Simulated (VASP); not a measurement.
Here is a VASP 6.6.1 calculation.

Contents of INCAR:

```
SYSTEM = AlGaN2
ALGO = Normal ; EDIFF = 1E-6
ENCUT = 600 ; GGA = PE
GGA_COMPAT = .FALSE. ; ISIF = 2
ISMEAR = 0 ; LASPH = .TRUE.
LCHARG = .FALSE. ; LREAL = .FALSE.
LWAVE = .FALSE. ; NBANDS = 21
NELM = 120 ; PREC = Accurate
SIGMA = 0.01
```

Contents of KPOINTS:

```
k-points
0
G
  6 6 6
  0 0 0
```

POSCAR

```
AlGaN2
1.0
    1.5677238935      0.9051258119      5.1201613484
   -1.5677238935      0.9051258119      5.1201613484
    0.0000000000     -1.8102516238      5.1201613484
Al Ga N
1 1 2
Direct
    1.0002576467      0.0002576467      0.0002576467
    0.4997971947      0.4997971947      0.4997971947
    0.3723428200      0.3723428200      0.3723428200
    0.8776023386      0.8776023386      0.8776023386
```

Potentials or basis: VASP PAW PBE potentials, release 64 (Al, Ga_d, N).

The run is started by

```bash
$ cat potpaw_PBE.64/Al/POTCAR potpaw_PBE.64/Ga_d/POTCAR potpaw_PBE.64/N/POTCAR > POTCAR
$ mpirun -np 1 vasp_std > vasp.out
```

Predict the pressure.

5.2 GPa.

Predict the largest force.

0.094 eV/Å.

Estimate the band gap on the k mesh.

2.72 eV.

Forces on the atoms (eV/Å):
```
Al   0.000  0.000  0.009
Ga   0.000  0.000 -0.007
N    0.000  0.000 -0.094
N    0.000  0.000  0.092
```

Caveat: the cell stands under pressure.

Time and hardware: the PBE single point behind this (4 atoms in its input) took 2.8 min (wall time) on one MPI rank of Intel Xeon (Emerald Rapids). The host was shared, so the time is rough.
